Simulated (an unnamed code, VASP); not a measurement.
# Ga2AsN in VASP and in the unnamed code

Contents of INCAR:

```
PREC = Accurate
ENCUT = 600
EDIFF = 1E-6
ISMEAR = 0
SIGMA = 0.1
LREAL = F
LASPH = T
NELM = 120
ALGO = Normal
ISIF = 2
LWAVE = F
LCHARG = F
GGA = CA
NBANDS = 46
GGA_COMPAT = F
```

File KPOINTS:

```
Automatic mesh
0
Gamma
  6 6 4
```

POSCAR

```
Ga2AsN
1.0
   -2.5382500000      2.5382500000      0.0000000000
   -2.5382500000     -5.0765000000      2.5382500000
    2.5382500000      2.5382500000      5.0765000000
Ga N As
4 2 2
Direct
    0.0000000000      0.0000000000      0.0000000000
    0.7500000000      0.5000000000      0.2500000000
    0.5000000000      0.0000000000      0.5000000000
    0.2500000000      0.5000000000      0.7500000000
    0.1875000000      0.3750000000      0.0625000000
    0.9375000000      0.8750000000      0.3125000000
    0.6875000000      0.3750000000      0.5625000000
    0.4375000000      0.8750000000      0.8125000000
```

Input for the unnamed code:

```yaml
crystal:
  lattice:
    - [-2.53825, 2.53825, 0.0]
    - [-2.53825, -5.0765, 2.53825]
    - [2.53825, 2.53825, 5.0765]
  atoms:
    - { symbol: Ga, position: [0.0, 0.0, 0.0] }
    - { symbol: Ga, position: [0.75, 0.5, 0.25] }
    - { symbol: Ga, position: [0.5, 0.0, 0.5] }
    - { symbol: Ga, position: [0.25, 0.5, 0.75] }
    - { symbol: "N", position: [0.1875, 0.375, 0.0625] }
    - { symbol: "N", position: [0.9375, 0.875, 0.3125] }
    - { symbol: As, position: [0.6875, 0.375, 0.5625] }
    - { symbol: As, position: [0.4375, 0.875, 0.8125] }
basis:
  ecutwfc: 420
kpoints:
  mp_grid: { grid: [6, 6, 4] }
hamiltonian:
  xc: lda
  pseudopotentials: { kind: paw, paw: { folder: soft_1 } }
scf:
  occupations: { method: gaussian, width: 0.1 }
output:
  forces: true
  stress: true
  eigenvalues: true
```

Alike in both runs: task single point; functional LDA; k mesh 6 × 6 × 4; occupations gaussian, width 0.1 eV; no spin polarisation.

```csv
,VASP,unnamed code
version,VASP 6.6.1,unnamed code
potentials or method,"VASP PAW LDA potentials, release 64 (Ga_d, N, As)","scalar-relativistic, plane waves, PAW"
plane-wave cutoff (eV),600,420
valence electrons in the cell,72,92
```

VASP gave:

```
gap on the k mesh at the Fermi level (eV)                     : 0.80
least direct gap on the mesh (eV)                             : 0.80
pressure (GPa)                                                : 4.9
traceless stress, the component that is largest in VASP (GPa) : -1.13
rms of the force components (eV/Å)                            : 1.973
```

Question: Estimate the unnamed code's values.

Answer: gap on the k mesh at the Fermi level (eV): 0.78; least direct gap on the mesh (eV): 0.78; pressure (GPa): 4.3; traceless stress, the component that is largest in VASP (GPa): -1.11; rms of the force components (eV/Å): 1.950.

The unnamed code warns that its potentials were made for another functional, while VASP's fit it. LDA's correlation is that of Perdew and Zunger in VASP and of Perdew and Wang (1992) in the unnamed code. Atom by atom the forces differ by 0.023 eV/Å (rms over components). VASP's potentials hold 72 valence electrons a cell and the unnamed code's 92, so a difference there can come from the potentials and not from the codes.

Cost of the runs:

|  | VASP | unnamed code |
| --- | --- | --- |
| wall time | not given | 3.9 s |
| run on | 1 core | 4 threads |
| processor | virtual AMD Turin | AMD EPYC 9R45 (Zen 5) |
| launch command | `mpirun -np 1 vasp_std > vasp.out` | `dft run input.yaml --threads 4 --pin off --max-ram 12288MiB --backend cpu --events-out ev --progress --plain --runs-dir out` |

Each run was timed once on a shared host, so it is rough. A run may also have computed things that aren't shown. The unnamed code was a development build. These times show the scale of the cost.
